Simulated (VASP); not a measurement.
# P (Pm-3m) in VASP: notebook

P is run at these levels: PBE+D3(BJ); tasks: relaxation of shape and atoms at fixed volume.

All numbers are computed with VASP 6.6.1; they aren't measurements. Logs are shortened: lines on timing, memory, paths and dates and some standing lists are left out, and cuts for length are marked.

## 1. The cell of the first run

It takes space group Pm-3m (No. 221, cubic). Conventional cell: a = 2.383 Å, b = 2.383 Å, c = 2.383 Å, α = 90.00°, β = 90.00°, γ = 90.00°. Within 3.1 Å of P (site symmetry m-3m) lie 6 P at 2.38 Å.

This isn't the form of P at room conditions, which is orthorhombic.

## 2. Relaxation of shape and atoms at fixed volume, PBE+D3(BJ) (13.53 Å³/atom)

Contents of INCAR:

```
  PREC = Accurate
  ENCUT = 600
  EDIFF = 1E-6
  ISMEAR = 0
  SIGMA = 0.1
  LREAL = False
  LASPH = True
  NELM = 100
  ALGO = Normal
  ISIF = 4
  LWAVE = False
  LCHARG = False
  GGA = PE
  IVDW = 12
  IBRION = 2
  NSW = 50
  EDIFFG = -0.01
```

Contents of KPOINTS:

```
Automatic mesh
0
Gamma
  18 18 18
```

Contents of POSCAR:

```
P
1.0
    2.3829428420      0.0000000000      0.0000000000
    0.0000000000      2.3829428420      0.0000000000
    0.0000000000      0.0000000000      2.3830500912
P
1
Direct
    0.0000000000      0.0000000000      0.0000000000
```

Potentials or basis: VASP PAW PBE potentials, release 64 (P).

On the command line:

```bash
$ cat potpaw_PBE.64/P/POTCAR > POTCAR
$ mpirun -np 1 vasp_std > vasp.out
```

OUTCAR:

```text
PREC = Accurate
   ENCUT = 600
   EDIFF = 1E-6
   ISMEAR = 0
   LREAL = False
   LASPH = True
   NELM = 100
   ISIF = 4
   GGA = PE
   IVDW = 12
   IBRION = 2
   NSW = 50
   EDIFFG = -0.01
 IVDW          = 12

 ion  position               nearest neighbor table
   1  0.000  0.000  0.000-

  LATTYP: Found a simple tetragonal cell.
 ALAT       =     2.3829428420
 C/A-ratio  =     1.0000450070

  Lattice vectors:

 A1 = (   2.3829428420,   0.0000000000,   0.0000000000)
 A2 = (   0.0000000000,   2.3829428420,   0.0000000000)
 A3 = (   0.0000000000,   0.0000000000,   2.3830500912)

Analysis of symmetry for initial positions (statically):
=====================================================================
 Subroutine PRICEL returns:
 Original cell was already a primitive cell.

 Routine SETGRP: Setting up the symmetry group for a
 simple tetragonal supercell.

 Subroutine GETGRP returns: Found 16 space group operations
 (whereof 16 operations were pure point group operations)
 out of a pool of 16 trial point group operations.

The static configuration has the point symmetry D_4h.

Analysis of symmetry for dynamics (positions and initial velocities):
=====================================================================
 Subroutine PRICEL returns:
 Original cell was already a primitive cell.

 Routine SETGRP: Setting up the symmetry group for a
 simple tetragonal supercell.

 Subroutine GETGRP returns: Found 16 space group operations
 (whereof 16 operations were pure point group operations)
 out of a pool of 16 trial point group operations.

The dynamic configuration has the point symmetry D_4h.

 Subroutine INISYM returns: Found 16 space group operations
 (whereof 16 operations are pure point group operations),
 and found     1 'primitive' translations

----------------------------------------------------------------------------------------

                                     Primitive cell

  volume of cell :      13.5320

  direct lattice vectors                    reciprocal lattice vectors
     2.382942842  0.000000000  0.000000000     0.419649176  0.000000000  0.000000000
     0.000000000  2.382942842  0.000000000     0.000000000  0.419649176  0.000000000
     0.000000000  0.000000000  2.383050091     0.000000000  0.000000000  0.419630290

  length of vectors
     2.382942842  2.382942842  2.383050091     0.419649176  0.419649176  0.419630290

  position of ions in fractional coordinates (direct lattice)
     0.000000000  0.000000000  0.000000000

  ion indices of the primitive-cell ions
   primitive index   ion index
                 1           1

----------------------------------------------------------------------------------------

 KPOINTS: Automatic mesh

Automatic generation of k-mesh.
 Grid dimensions read from file:
 generate k-points for:   18   18   18

 Generating k-lattice:

  Cartesian coordinates                     Fractional coordinates (reciprocal lattice)
     0.023313843  0.000000000  0.000000000     0.055555556  0.000000000  0.000000000
     0.000000000  0.023313843  0.000000000     0.000000000  0.055555556  0.000000000
     0.000000000  0.000000000  0.023312794     0.000000000  0.000000000  0.055555556

  Length of vectors
     0.023313843  0.023313843  0.023312794

  Shift w.r.t. Gamma in fractional coordinates (k-lattice)
     0.000000000  0.000000000  0.000000000

 Subroutine IBZKPT returns following result:
 ===========================================

 Found    550 irreducible k-points:

 Following reciprocal coordinates:
            Coordinates               Weight
  0.000000  0.000000  0.000000      1.000000
  0.055556  0.000000  0.000000      4.000000
  0.111111  0.000000  0.000000      4.000000
  0.166667  0.000000  0.000000      4.000000
  0.222222  0.000000  0.000000      4.000000
  0.277778  0.000000  0.000000      4.000000
[... 16 lines left out ...]
  0.277778  0.111111  0.000000      8.000000
  0.333333  0.111111  0.000000      8.000000
 [... further k-points ...]
   k-points           NKPTS =    550   k-points in BZ     NKDIM =    550   number of bands    NBANDS=      6
   number of dos      NEDOS =    301   number of ions     NIONS =      1
   total plane-waves  NPLWV =   8000
   dimension x,y,z NGX =    20 NGY =   20 NGZ =   20
   dimension x,y,z NGXF=    40 NGYF=   40 NGZF=   40
   ions per type =               1
   NGX,Y,Z   is equivalent  to a cutoff of  13.95, 13.95, 13.95 a.u.
   NGXF,Y,Z  is equivalent  to a cutoff of  27.91, 27.91, 27.90 a.u.
 SYSTEM =  unknown system
   PREC   = accura    normal or accurate (medium, high low for compatibility)
   ISTART =      0    job   : 0-new  1-cont  2-samecut
   ICHARG =      2    charge: 1-file 2-atom 10-const
   ISPIN  =      1    spin polarized calculation?
   LNONCOLLINEAR =      F non collinear calculations
   LSORBIT =      F    spin-orbit coupling
   LASPH  =      T    aspherical Exc in radial PAW
[... 25 lines left out ...]
  Thomas-Fermi vector in A             =   2.311140
   LORBIT       =      0    0 simple, 1 ext, 2 COOP (PROOUT), +10 PAW based schemes
   GGA     = PE    functional components
   LHFCALC =     F    Hartree Fock is set to
   AEXX    =    0.0000 exact exchange contribution
   IVDW    =    12    specifies the selected vdW correction
   LEPSILON=     F    determine dielectric tensor
   LRPA    =     F    only Hartree local field effects (RPA)
 conjugate gradient relaxation of ions
 non-spin polarized calculation
 Gauss-broadening in eV      SIGMA  =   0.10
  energy-cutoff  :      600.00
  volume of cell :       13.53
 maximum number of plane-waves:       468
 NGX is ok and might be reduce to    20

 number of electron       5.0000000 magnetization

 Free energy of the ion-electron system (eV)
  ---------------------------------------------------
  ext. energy  EPLUGINS =         0.00000000
  ---------------------------------------------------
  free energy    TOTEN  =        -5.23435356 eV

  energy without entropy =       -5.23257920  energy(sigma->0) =       -5.23346638

 E-fermi :  10.6303     XC(G=0): -11.6053

 val. band max:       10.6025429497   @ k =   0.5000   0.2778   0.1111
 cond. band min:      10.6802378659   @ k =   0.2778   0.2778   0.5000
 fundamental gap:      0.0776949162
 Fermi energy:        10.6303080690

 k-point     1 :       0.0000    0.0000    0.0000
  band No.  band energies     occupation
      1      -6.5532      2.00000
      2      16.1472      0.00000
      3      16.1493      0.00000
      4      16.1493      0.00000
      5      17.4137      0.00000
      6      17.4143      0.00000

 k-point     2 :       0.0556    0.0000    0.0000
  band No.  band energies     occupation
      1      -6.4785      2.00000
      2      14.5334      0.00000
      3      16.2069      0.00000
      4      16.2089      0.00000
      5      17.4734      0.00000
      6      18.9426      0.00000

 k-point     3 :       0.1111    0.0000    0.0000
  band No.  band energies     occupation
      1      -6.2548      2.00000
      2      12.4277      0.00000
      3      16.3848      0.00000
      4      16.3868      0.00000
      5      17.6496      0.00000
      6      20.7395      0.00000

 k-point     4 :       0.1667    0.0000    0.0000
  band No.  band energies     occupation
      1      -5.8841      2.00000
      2      10.3520      1.99992
      3      16.6768      0.00000
      4      16.6788      0.00000
      5      17.9349      0.00000
      6      22.2235      0.00000

 k-point     5 :       0.2222    0.0000    0.0000
  band No.  band energies     occupation
      1      -5.3700      2.00000
      2       8.3616      2.00000
      3      17.0749      0.00000
      4      17.0769      0.00000
      5      18.3147      0.00000
      6      23.4124      0.00000
[... 136 lines left out ...]
 k-point    21 :       0.1667    0.1111    0.0000
  band No.  band energies     occupation
      1      -5.5862      2.00000
      2      10.5059      1.92147
      3      13.2605      0.00000
      4      16.9126      0.00000
      5      20.0651      0.00000
      6      23.9563      0.00000

 k-point    22 :       0.2222    0.1111    0.0000
  band No.  band energies     occupation
      1      -5.0725      2.00000
      2       8.5865      2.00000
      3      13.6216      0.00000
      4      17.3093      0.00000
      5      20.5346      0.00000
      6      25.0931      0.00000

 k-point    23 :       0.2778    0.1111    0.0000
  band No.  band energies     occupation
      1      -4.4227      2.00000
      2       6.7364      2.00000
      3      14.1201      0.00000
      4      17.7960      0.00000
      5      21.0385      0.00000
      6      25.4062      0.00000

 k-point    24 :       0.3333    0.1111    0.0000
  band No.  band energies     occupation
      1      -3.6515      2.00000
      2       5.0150      2.00000
      3      14.6944      0.00000
      4      18.3433      0.00000
      5      21.5522      0.00000
      6      24.4664      0.00000

 [... further k-points ...]

------------------------ aborting loop because EDIFF is reached ----------------------------------------

 Edisp (eV)   -0.52222

 E8    (eV) :    -0.1972

  FORCE on cell =-STRESS in cart. coord.  units (eV):
  Direction    XX          YY          ZZ          XY          YZ          ZX
  --------------------------------------------------------------------------------------
  -------------------------------------------------------------------------------------
  Total       0.31431     0.31431     0.31348     0.00000     0.00000     0.00000
  in kB      37.21428    37.21428    37.11628     0.00000     0.00000     0.00000
  external pressure =       37.18 kB  Pullay stress =        0.00 kB

 VOLUME and BASIS-vectors are now :
 -----------------------------------------------------------------------------
  energy-cutoff  :      600.00
  volume of cell :       13.53
      direct lattice vectors                 reciprocal lattice vectors
     2.382942842  0.000000000  0.000000000     0.419649176  0.000000000  0.000000000
     0.000000000  2.382942842  0.000000000     0.000000000  0.419649176  0.000000000
     0.000000000  0.000000000  2.383050091     0.000000000  0.000000000  0.419630290

 POSITION                                       TOTAL-FORCE (eV/Angst)
 -----------------------------------------------------------------------------------
      0.00000      0.00000      0.00000         0.000000      0.000000      0.000000
 -----------------------------------------------------------------------------------
    total drift:                               -0.000000     -0.000000      0.000000

  FREE ENERGIE OF THE ION-ELECTRON SYSTEM (eV)
  ---------------------------------------------------
  free  energy   TOTEN  =        -5.7565762893 eV

  energy  without entropy=       -5.7548019283  energy(sigma->0) =       -5.75568911

 reached required accuracy - stopping structural energy minimisation
```

Wall time 14 s (1 thread of Intel Xeon 6975P-C (Granite Rapids), shared host); peak memory 0.17 GiB.

What came out:

| Quantity | Value |
| --- | --- |
| Free energy | -5.7566 eV |
| Pressure after relaxing | 3.7 GPa |
| Band gap on the k mesh | zero (an odd number of electrons rules out a gap without spin polarisation) |
| Dispersion energy per atom | -0.522 eV |

Final structure:
```
CELL_PARAMETERS angstrom
2.38294 0.00000 0.00000
0.00000 2.38294 0.00000
0.00000 0.00000 2.38305
ATOMIC_POSITIONS crystal
P 0.00000 0.00000 0.00000
```

Levels at points of the mesh, in eV from the Fermi level:
| k point | band 1 | band 2 | band 3 | band 4 | band 5 | band 6 |
| --- | --- | --- | --- | --- | --- | --- |
| (0.00, 0.00, 0.00) | -17.18 | 5.52 | 5.52 | 5.52 | 6.78 | 6.78 |
| (0.50, 0.00, 0.00) | -12.47 | -9.23 | 8.66 | 8.66 | 9.51 | 14.76 |
| (0.50, 0.50, 0.00) | -7.32 | -5.55 | -5.55 | 0.62 | 11.60 | 17.46 |
| (0.00, 0.00, 0.50) | -12.48 | -9.23 | 8.66 | 8.66 | 9.51 | 14.76 |
| (0.50, 0.00, 0.50) | -7.32 | -5.55 | -5.55 | 0.62 | 11.60 | 17.46 |
| (0.50, 0.50, 0.50) | -2.18 | -2.18 | -2.18 | -0.69 | 4.52 | 4.52 |

Caveat: an odd number of electrons without spin polarisation forces a metal; a magnetic or distorted state may lie lower.

## 3. Relaxation of shape and atoms at fixed volume, PBE+D3(BJ) (14.37 Å³/atom)

This run uses another cell than the first one, of 14.37 Å³/atom.

Contents of INCAR:

```
PREC = Accurate ; ENCUT = 600
EDIFF = 1E-6 ; ISMEAR = 0
SIGMA = 0.1 ; LREAL = F
LASPH = T ; NELM = 80
ALGO = Normal ; ISIF = 4
LWAVE = F ; LCHARG = F
GGA = PE ; IVDW = 12
IBRION = 2 ; NSW = 50
EDIFFG = -0.01
```

KPOINTS is that of step 2.

Contents of POSCAR:

```
P
1.0
    2.4310960750      0.0000000000      0.0000000000
    0.0000000000      2.4310960750      0.0000000000
    0.0000000000      0.0000000000      2.4312054915
P
1
Direct
    0.0000000000      0.0000000000      0.0000000000
```

Potentials or basis: VASP PAW PBE potentials, release 64 (P).

On the command line:

```bash
$ cat potpaw_PBE.64/P/POTCAR > POTCAR
$ mpirun -np 1 vasp_std > vasp.out
```

Wall time 14 s (1 thread of Intel Xeon 6975P-C (Granite Rapids), shared host); peak memory 0.17 GiB.

The run converged. Its results:

| Item | Value |
| --- | --- |
| Free energy | -5.7562 eV |
| Pressure after relaxing | -3.4 GPa |
| Band gap on the k mesh | zero (an odd number of electrons rules out a gap without spin polarisation) |
| Dispersion energy per atom | -0.492 eV |

Final structure:
```cif
data_structure
_symmetry_space_group_name_H-M 'P 1'
_symmetry_Int_Tables_number 1
_cell_length_a 2.4311
_cell_length_b 2.4311
_cell_length_c 2.4312
_cell_angle_alpha 90.000
_cell_angle_beta 90.000
_cell_angle_gamma 90.000
_cell_volume 14.37
loop_
_atom_site_label
_atom_site_type_symbol
_atom_site_fract_x
_atom_site_fract_y
_atom_site_fract_z
_atom_site_occupancy
P1 P 0.00000 0.00000 0.00000 1
```

Levels at points of the mesh, in eV from the Fermi level:
```csv
k point,band 1,band 2,band 3,band 4,band 5,band 6
"(0.00, 0.00, 0.00)",-16.55,5.18,5.18,5.18,6.87,6.87
"(0.50, 0.00, 0.00)",-12.16,-8.69,8.05,8.05,9.46,14.51
"(0.50, 0.50, 0.00)",-7.39,-5.25,-5.25,1.00,10.72,17.07
"(0.00, 0.00, 0.50)",-12.16,-8.69,8.05,8.05,9.46,14.51
"(0.50, 0.00, 0.50)",-7.39,-5.25,-5.25,1.00,10.72,17.07
"(0.50, 0.50, 0.50)",-2.11,-2.11,-2.11,-1.42,4.73,4.73
```

Caveat: an odd number of electrons without spin polarisation forces a metal; a magnetic or distorted state may lie lower.

## 4. Relaxation of shape and atoms at fixed volume, PBE+D3(BJ) (14.79 Å³/atom)

This run uses another cell than the first one, of 14.79 Å³/atom.

Contents of INCAR:

```
SYSTEM = P
PREC = Accurate
ENCUT = 600
EDIFF = 1E-6
ISMEAR = 0
SIGMA = 0.1
LREAL = .False.
LASPH = .True.
NELM = 100
ALGO = Normal
ISIF = 4
LWAVE = .False.
LCHARG = .False.
GGA = PE
IVDW = 12
IBRION = 2
NSW = 50
EDIFFG = -0.01
```

Contents of KPOINTS:

```
Automatic mesh
0
Gamma
  18 18 18
  0 0 0
```

Contents of POSCAR:

```
P
1.0
    2.4544734329      0.0000000000      0.0000000000
    0.0000000000      2.4544734329      0.0000000000
    0.0000000000      0.0000000000      2.4545839015
P
1
Direct
    0.0000000000      0.0000000000      0.0000000000
```

On the command line:

```bash
$ cat potpaw_PBE.64/P/POTCAR > POTCAR
$ mpirun -np 1 vasp_std > vasp.out
```

It took 14 s on 1 thread of Intel Xeon 6975P-C (Granite Rapids), shared host; peak memory 0.17 GiB.

Results (log left out):

* Free energy: -5.7435 eV
* Pressure after relaxing: -6.4 GPa
* Band gap on the k mesh: zero (an odd number of electrons rules out a gap without spin polarisation)
* Dispersion energy per atom: -0.478 eV

Final structure:
```
CELL_PARAMETERS angstrom
2.45447 0.00000 0.00000
0.00000 2.45447 0.00000
0.00000 0.00000 2.45458
ATOMIC_POSITIONS crystal
P 0.00000 0.00000 0.00000
```

Levels at points of the mesh, in eV from the Fermi level:
```csv
k point,band 1,band 2,band 3,band 4,band 5,band 6
"(0.00, 0.00, 0.00)",-16.26,5.01,5.01,5.01,6.90,6.91
"(0.50, 0.00, 0.00)",-12.02,-8.45,7.77,7.77,9.43,14.38
"(0.50, 0.50, 0.00)",-7.43,-5.12,-5.12,1.17,10.31,16.90
"(0.00, 0.00, 0.50)",-12.02,-8.45,7.77,7.77,9.43,14.38
"(0.50, 0.00, 0.50)",-7.43,-5.12,-5.12,1.17,10.31,16.88
"(0.50, 0.50, 0.50)",-2.09,-2.09,-2.09,-1.76,4.81,4.81
```

Caveat: an odd number of electrons without spin polarisation forces a metal; a magnetic or distorted state may lie lower.

## 5. Relaxation of shape and atoms at fixed volume, PBE+D3(BJ) (15.35 Å³/atom)

This run uses another cell than the first one, of 15.35 Å³/atom.

Contents of INCAR:

```
  ALGO = Normal
  EDIFF = 1E-7
  EDIFFG = -0.01
  ENCUT = 600
  GGA = PE
  IBRION = 2
  ISIF = 4
  ISMEAR = 0
  IVDW = 12
  LASPH = True
  LCHARG = False
  LREAL = False
  LWAVE = False
  NELM = 60
  NSW = 50
  PREC = Accurate
  SIGMA = 0.1
```

Contents of KPOINTS:

```
k-points
0
Gamma
  18 18 18
```

Contents of POSCAR:

```
P
1.0
    2.4849669041      0.0000000000      0.0000000000
    0.0000000000      2.4849669041      0.0000000000
    0.0000000000      0.0000000000      2.4850787451
P
1
Direct
    0.0000000000      0.0000000000      0.0000000000
```

On the command line:

```bash
$ cat potpaw_PBE.64/P/POTCAR > POTCAR
$ mpirun -np 1 vasp_std > vasp.out
```

Run time: 16 s. Hardware: 1 thread of Intel Xeon 6975P-C (Granite Rapids), shared host; peak memory 0.17 GiB.

Results (log left out):

```
Free energy                : -5.7153 eV
Pressure after relaxing    : -9.8 GPa
Band gap on the k mesh     : zero (an odd number of electrons rules out a gap without spin polarisation)
Dispersion energy per atom : -0.460 eV
```

Final structure:
```yaml
crystal:
  lattice:
    - [2.48497, 0.00000, 0.00000]
    - [0.00000, 2.48497, 0.00000]
    - [0.00000, 0.00000, 2.48508]
  atoms:
    - { symbol: P, position: [0.00000, 0.00000, 0.00000] }
```

Levels at points of the mesh, in eV from the Fermi level:
```csv
k point,band 1,band 2,band 3,band 4,band 5,band 6
"(0.00, 0.00, 0.00)",-15.91,4.80,4.80,4.80,6.94,6.94
"(0.50, 0.00, 0.00)",-11.86,-8.15,7.41,7.41,9.39,14.22
"(0.50, 0.50, 0.00)",-7.49,-4.95,-4.95,1.38,9.80,16.60
"(0.00, 0.00, 0.50)",-11.86,-8.15,7.41,7.41,9.39,14.22
"(0.50, 0.00, 0.50)",-7.49,-4.95,-4.95,1.38,9.80,16.56
"(0.50, 0.50, 0.50)",-2.17,-2.06,-2.06,-2.05,4.92,4.92
```

Caveat: an odd number of electrons without spin polarisation forces a metal; a magnetic or distorted state may lie lower.

## 6. The runs side by side

| cell | gap on the mesh (eV) | pressure (GPa) |
| --- | --- | --- |
| relaxed from a = 2.383 Å, 1 atom | none | 3.7 |
| relaxed from a = 2.431 Å, 1 atom | none | -3.4 |
| relaxed from a = 2.454 Å, 1 atom | none | -6.4 |
| relaxed from a = 2.485 Å, 1 atom | none | -9.8 |

Alike in all rows: task relaxation of shape and atoms at fixed volume; level PBE+D3(BJ); potentials or basis VASP PAW PBE potentials, release 64 (P); no spin polarisation; k mesh 18 × 18 × 18; cutoff (eV) 600; smearing gaussian 0.1 eV.

Caveats: an odd number of electrons without spin polarisation forces a metal; a magnetic or distorted state may lie lower.

Absolute energies hang on the potentials; compare differences alone.

The gap in the log of VASP goes by the Fermi energy; the results here count the filled bands.